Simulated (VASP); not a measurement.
# Ga2SbP (P-4m2) in VASP: settings compared

Aim: see how the results for Ga2SbP move with the level of theory and the settings. Levels: PBE, r2SCAN. Tasks: single point.

Everything below comes from runs of VASP 6.6.1. Logs are shortened: lines on timing, memory, paths and dates and some standing lists are left out, and cuts for length are marked.

## 1. The cell of the first run

The structure is tetragonal, space group P-4m2 (No. 115). The conventional cell has a = 4.181 Å, b = 4.181 Å, c = 5.932 Å, α = 90.00°, β = 90.00°, γ = 90.00°. P (site symmetry -4m2) has 4 Ga at 2.48 Å within 3.3 Å. Ga (site symmetry 2mm) has 2 P at 2.48 Å and 2 Sb at 2.66 Å within 3.3 Å. Sb (site symmetry -4m2) has 4 Ga at 2.66 Å within 3.5 Å.

## 2. Single point, PBE (25.92 Å³/atom)

Contents of INCAR:

```
SYSTEM = Ga2SbP
ALGO = Normal ; EDIFF = 1E-6
ENCUT = 520 ; GGA = PE
ISIF = 2 ; ISMEAR = -1
LASPH = .TRUE. ; LCHARG = .TRUE.
LELF = .TRUE. ; LREAL = .FALSE.
LVHAR = .TRUE. ; LWAVE = .FALSE.
NBANDS = 26 ; NELM = 60
PREC = Accurate ; SIGMA = 0.02
```

Contents of KPOINTS:

```
k-points
0
G
  6 6 4
  0 0 0
```

Contents of POSCAR:

```
Ga2SbP
1.0
    4.1808801203      0.0000000000      0.0000000000
    0.0000000000      4.1808801203      0.0000000000
    0.0000000000      0.0000000000      5.9321317091
P Ga Sb
1 2 1
Direct
    0.0000000000      0.0000000000      0.0000000000
    0.0000000000      0.5000000000      0.7764199684
    0.5000000000      0.0000000000      0.2235800316
    0.5000000000      0.5000000000      0.5000000000
```

Potentials or basis: VASP PAW PBE potentials, release 64 (P, Ga_d, Sb).

On the command line:

```console
cat potpaw_PBE.64/P/POTCAR potpaw_PBE.64/Ga_d/POTCAR potpaw_PBE.64/Sb/POTCAR > POTCAR
mpirun -np 1 vasp_std > vasp.out
```

OUTCAR:

```text
SYSTEM = Ga2SbP
   EDIFF = 1E-6
   ENCUT = 520
   GGA = PE
   ISIF = 2
   ISMEAR = -1
   LASPH = .TRUE.
   LREAL = .FALSE.
   NELM = 60
   PREC = Accurate

 ion  position               nearest neighbor table
   1  0.000  0.000  0.000-   2 2.48   3 2.48   2 2.48   3 2.48
   2  0.000  0.500  0.776-   1 2.48   1 2.48   4 2.66   4 2.66
   3  0.500  0.000  0.224-   1 2.48   1 2.48   4 2.66   4 2.66
   4  0.500  0.500  0.500-   2 2.66   3 2.66   3 2.66   2 2.66

  LATTYP: Found a simple tetragonal cell.
 ALAT       =     4.1808801203
 C/A-ratio  =     1.4188715147

  Lattice vectors:

 A1 = (   4.1808801203,   0.0000000000,   0.0000000000)
 A2 = (   0.0000000000,   4.1808801203,   0.0000000000)
 A3 = (   0.0000000000,   0.0000000000,   5.9321317091)

Analysis of symmetry for initial positions (statically):
=====================================================================
 Subroutine PRICEL returns:
 Original cell was already a primitive cell.

 Routine SETGRP: Setting up the symmetry group for a
 simple tetragonal supercell.

 Subroutine GETGRP returns: Found  8 space group operations
 (whereof  8 operations were pure point group operations)
 out of a pool of 16 trial point group operations.

The static configuration has the point symmetry D_2d.

Analysis of symmetry for dynamics (positions and initial velocities):
=====================================================================
 Subroutine PRICEL returns:
 Original cell was already a primitive cell.

 Routine SETGRP: Setting up the symmetry group for a
 simple tetragonal supercell.

 Subroutine GETGRP returns: Found  8 space group operations
 (whereof  8 operations were pure point group operations)
 out of a pool of 16 trial point group operations.

The dynamic configuration has the point symmetry D_2d.

 Subroutine INISYM returns: Found  8 space group operations
 (whereof  8 operations are pure point group operations),
 and found     1 'primitive' translations

----------------------------------------------------------------------------------------

                                     Primitive cell

  volume of cell :     103.6922

  direct lattice vectors                    reciprocal lattice vectors
     4.180880120  0.000000000  0.000000000     0.239184088  0.000000000  0.000000000
     0.000000000  4.180880120  0.000000000     0.000000000  0.239184088  0.000000000
     0.000000000  0.000000000  5.932131709     0.000000000  0.000000000  0.168573465

  length of vectors
     4.180880120  4.180880120  5.932131709     0.239184088  0.239184088  0.168573465

  position of ions in fractional coordinates (direct lattice)
     0.000000000  0.000000000  0.000000000
     0.000000000  0.500000000  0.776419968
     0.500000000  0.000000000  0.223580032
     0.500000000  0.500000000  0.500000000

  ion indices of the primitive-cell ions
   primitive index   ion index
                 1           1
                 2           2
                 3           3
                 4           4

----------------------------------------------------------------------------------------

 KPOINTS: k-points

Automatic generation of k-mesh.
 Grid dimensions read from file:
 generate k-points for:    6    6    4

 Generating k-lattice:

  Cartesian coordinates                     Fractional coordinates (reciprocal lattice)
     0.039864015  0.000000000  0.000000000     0.166666667  0.000000000  0.000000000
     0.000000000  0.039864015  0.000000000     0.000000000  0.166666667  0.000000000
     0.000000000  0.000000000  0.042143366     0.000000000  0.000000000  0.250000000

  Length of vectors
     0.039864015  0.039864015  0.042143366

  Shift w.r.t. Gamma in fractional coordinates (k-lattice)
     0.000000000  0.000000000  0.000000000

 Subroutine IBZKPT returns following result:
 ===========================================

 Found     30 irreducible k-points:

 Following reciprocal coordinates:
            Coordinates               Weight
  0.000000  0.000000  0.000000      1.000000
  0.166667  0.000000  0.000000      4.000000
  0.333333  0.000000  0.000000      4.000000
  0.500000  0.000000  0.000000      2.000000
  0.166667  0.166667  0.000000      4.000000
  0.333333  0.166667  0.000000      8.000000
[... 16 lines left out ...]
  0.333333  0.000000  0.500000      4.000000
  0.500000  0.000000  0.500000      2.000000
 [... further k-points ...]
   k-points           NKPTS =     30   k-points in BZ     NKDIM =     30   number of bands    NBANDS=     26
   number of dos      NEDOS =    301   number of ions     NIONS =      4
   total plane-waves  NPLWV =  49152
   dimension x,y,z NGX =    32 NGY =   32 NGZ =   48
   dimension x,y,z NGXF=    64 NGYF=   64 NGZF=   96
   ions per type =               1   2   1
   NGX,Y,Z   is equivalent  to a cutoff of  12.72, 12.72, 13.45 a.u.
   NGXF,Y,Z  is equivalent  to a cutoff of  25.45, 25.45, 26.90 a.u.
 SYSTEM =  Ga2SbP
   PREC   = accura    normal or accurate (medium, high low for compatibility)
   ISTART =      0    job   : 0-new  1-cont  2-samecut
   ICHARG =      2    charge: 1-file 2-atom 10-const
   ISPIN  =      1    spin polarized calculation?
   LNONCOLLINEAR =      F non collinear calculations
   LSORBIT =      F    spin-orbit coupling
   LASPH  =      T    aspherical Exc in radial PAW
   ENCUT  =  520.0 eV  38.22 Ry    6.18 a.u.   7.77  7.77 11.03*2*pi/ulx,y,z
   NELM   =     60;   NELMIN=  2; NELMDL= -5     # of ELM steps
   EDIFF  = 0.1E-05   stopping-criterion for ELM
   LREAL  =      F    real-space projection
   EDIFFG = 0.1E-04   stopping-criterion for IOM
   NSW    =      0    number of steps for IOM
   IBRION =     -1    ionic relax: 0-MD 1-quasi-New 2-CG
   NFREE  =      0    steps in history (QN), initial steepest desc. (CG)
   ISIF   =      2    stress and relaxation
   ISYM   =      2    0-nonsym 1-usesym 2-fastsym
   POTIM  = 0.5000    time-step for ionic-motion
   TEBEG  =    0.0;   TEEND  =   0.0 temperature during run
   PSTRESS=    0.0 pullay stress
   NELECT =      36.0000    total number of electrons
   NUPDOWN=      -1.0000    fix difference up-down
   EMIN   =  10.00;   EMAX   =-10.00  energy-range for DOS
   EFERMI =   0.00;   METHOD = LEGACY
   ISMEAR =    -1;   SIGMA  =   0.02  broadening in eV -4-tet -1-fermi 0-gaus
   EFERMI_NEDOS =   21; number of points for ismear=-14 and -15
   IALGO  =     38    algorithm
   IMIX   =      4    mixing-type and parameters
     AMIX     =   0.40;   BMIX     =  1.00
     AMIX_MAG =   1.60;   BMIX_MAG =  1.00
  volume/ion in A,a.u.               =      25.92       174.94
  Fermi-wavevector in a.u.,A,eV,Ry     =   1.150607  2.174332 18.012698  1.323896
  Thomas-Fermi vector in A             =   2.287270
   LORBIT       =      0    0 simple, 1 ext, 2 COOP (PROOUT), +10 PAW based schemes
   GGA     = PE    functional components
   LHFCALC =     F    Hartree Fock is set to
   AEXX    =    0.0000 exact exchange contribution
   IVDW    =     0    specifies the selected vdW correction
   LEPSILON=     F    determine dielectric tensor
   LRPA    =     F    only Hartree local field effects (RPA)
 non-spin polarized calculation
  energy-cutoff  :      520.00
  volume of cell :      103.69
 maximum number of plane-waves:      2808
 NGX is ok and might be reduce to    32
   NGX = 15   NGY = 15   NGZ = 23

 number of electron      35.9999993 magnetization

 Free energy of the ion-electron system (eV)
  ---------------------------------------------------
  ext. energy  EPLUGINS =         0.00000000
  ---------------------------------------------------
  free energy    TOTEN  =       -16.17025487 eV

  energy without entropy =      -16.16979535  energy(sigma->0) =      -16.17002511

 E-fermi :   4.3687     XC(G=0):  -9.1571

 val. band max:        4.3667400708   @ k =   0.0000   0.0000   0.0000
 cond. band min:       4.5317381110   @ k =   0.5000   0.0000   0.5000
 fundamental gap:      0.1649980401
 Fermi energy:         4.3686758116

 k-point     1 :       0.0000    0.0000    0.0000
  band No.  band energies     occupation
      1     -10.6268      2.00000
      2     -10.5735      2.00000
      3     -10.5735      2.00000
      4     -10.5667      2.00000
      5     -10.5374      2.00000
      6     -10.5374      2.00000
[... 18 lines left out ...]
     25      10.9189      0.00000
     26      13.0161      0.00000

 k-point     2 :       0.1667    0.0000    0.0000
  band No.  band energies     occupation
      1     -10.6231      2.00000
      2     -10.5796      2.00000
      3     -10.5715      2.00000
      4     -10.5641      2.00000
      5     -10.5410      2.00000
      6     -10.5399      2.00000
[... 18 lines left out ...]
     25      11.6887      0.00000
     26      11.7735      0.00000

 k-point     3 :       0.3333    0.0000    0.0000
  band No.  band energies     occupation
      1     -10.6169      2.00000
      2     -10.5917      2.00000
      3     -10.5661      2.00000
      4     -10.5614      2.00000
      5     -10.5460      2.00000
      6     -10.5443      2.00000
[... 18 lines left out ...]
     25      10.4781      0.00000
     26      10.9078      0.00000

 k-point     4 :       0.5000    0.0000    0.0000
  band No.  band energies     occupation
      1     -10.6141      2.00000
      2     -10.5982      2.00000
      3     -10.5618      2.00000
      4     -10.5613      2.00000
      5     -10.5506      2.00000
      6     -10.5442      2.00000
[... 18 lines left out ...]
     25       9.9495      0.00000
     26      10.1460      0.00000

 k-point     5 :       0.1667    0.1667    0.0000
  band No.  band energies     occupation
      1     -10.6208      2.00000
      2     -10.5881      2.00000
      3     -10.5670      2.00000
      4     -10.5604      2.00000
      5     -10.5471      2.00000
      6     -10.5372      2.00000
[... 18 lines left out ...]
     25      10.5129      0.00000
     26      10.7710      0.00000

 k-point     6 :       0.3333    0.1667    0.0000
  band No.  band energies     occupation
      1     -10.6185      2.00000
      2     -10.6004      2.00000
      3     -10.5615      2.00000
      4     -10.5563      2.00000
      5     -10.5498      2.00000
      6     -10.5376      2.00000
[... 427 lines left out ...]
 k-point    21 :       0.0000    0.0000    0.5000
  band No.  band energies     occupation
      1     -10.6135      2.00000
      2     -10.5822      2.00000
      3     -10.5651      2.00000
      4     -10.5651      2.00000
      5     -10.5465      2.00000
      6     -10.5465      2.00000
[... 18 lines left out ...]
     25      10.2586      0.00000
     26      10.2587      0.00000

 k-point    22 :       0.1667    0.0000    0.5000
  band No.  band energies     occupation
      1     -10.6122      2.00000
      2     -10.5859      2.00000
      3     -10.5651      2.00000
      4     -10.5644      2.00000
      5     -10.5483      2.00000
      6     -10.5480      2.00000
[... 18 lines left out ...]
     25       9.7121      0.00000
     26       9.8602      0.00000

 k-point    23 :       0.3333    0.0000    0.5000
  band No.  band energies     occupation
      1     -10.6126      2.00000
      2     -10.5949      2.00000
      3     -10.5651      2.00000
      4     -10.5632      2.00000
      5     -10.5511      2.00000
      6     -10.5477      2.00000
[... 18 lines left out ...]
     25      10.1928      0.00000
     26      11.6948      0.00000

 k-point    24 :       0.5000    0.0000    0.5000
  band No.  band energies     occupation
      1     -10.6143      2.00000
      2     -10.5998      2.00000
      3     -10.5651      2.00000
      4     -10.5626      2.00000
      5     -10.5526      2.00000
      6     -10.5463      2.00000
[... 18 lines left out ...]
     25      10.9309      0.00000
     26      11.8091      0.00000

 [... further k-points ...]

------------------------ aborting loop because EDIFF is reached ----------------------------------------

  FORCE on cell =-STRESS in cart. coord.  units (eV):
  Direction    XX          YY          ZZ          XY          YZ          ZX
  --------------------------------------------------------------------------------------
  -------------------------------------------------------------------------------------
  Total       -0.9494382     -0.9494382     -0.9709248      0.0000000      0.0000000     -0.0000000
  in kB      -14.6700324    -14.6700324    -15.0020270      0.0000000      0.0000000     -0.0000000
  external PRESSURE =     -14.7806973 kB  Pullay stress =       0.0000000 kB

 VOLUME and BASIS-vectors are now :
 -----------------------------------------------------------------------------
  energy-cutoff  :      520.00
  volume of cell :      103.69
      direct lattice vectors                 reciprocal lattice vectors
     4.180880120  0.000000000  0.000000000     0.239184088  0.000000000  0.000000000
     0.000000000  4.180880120  0.000000000     0.000000000  0.239184088  0.000000000
     0.000000000  0.000000000  5.932131709     0.000000000  0.000000000  0.168573465

 POSITION                                       TOTAL-FORCE (eV/Angst)
 -----------------------------------------------------------------------------------
      0.00000      0.00000      0.00000        -0.000000      0.000000      0.000000
      0.00000      2.09044      4.60583        -0.000000      0.000000     -0.023070
      2.09044      0.00000      1.32631         0.000000      0.000000      0.023070
      2.09044      2.09044      2.96607        -0.000000     -0.000000      0.000000
 -----------------------------------------------------------------------------------
    total drift:                                0.000000      0.000000     -0.000000

  FREE ENERGIE OF THE ION-ELECTRON SYSTEM (eV)
  ---------------------------------------------------
  free  energy   TOTEN  =       -16.1702548665 eV

  energy  without entropy=      -16.1697953502  energy(sigma->0) =      -16.17002511
```

Run time: 28 s. Hardware: 1 thread of Intel Xeon 6975P-C (Granite Rapids), shared host; peak memory 0.26 GiB.

What came out:

```yaml
Free_energy: -16.1703 eV
Pressure: -1.5 GPa
Largest_force: 0.023 eV/Å
Band_gap_on_the_k_mesh: zero (filled and empty bands touch)
```

Forces in eV/Å, atoms in the order of the input:
```
P    0.000  0.000  0.000
Ga   0.000  0.000 -0.023
Ga   0.000  0.000  0.023
Sb   0.000  0.000  0.000
```

Caveat: semilocal functionals underestimate gaps, and a narrow one can read as zero; spin-orbit coupling is left out, which moves the levels of the heavy elements.

(Part 1 of 2 ends here.)

The gap in the log of VASP goes by the Fermi energy; the results here count the filled bands.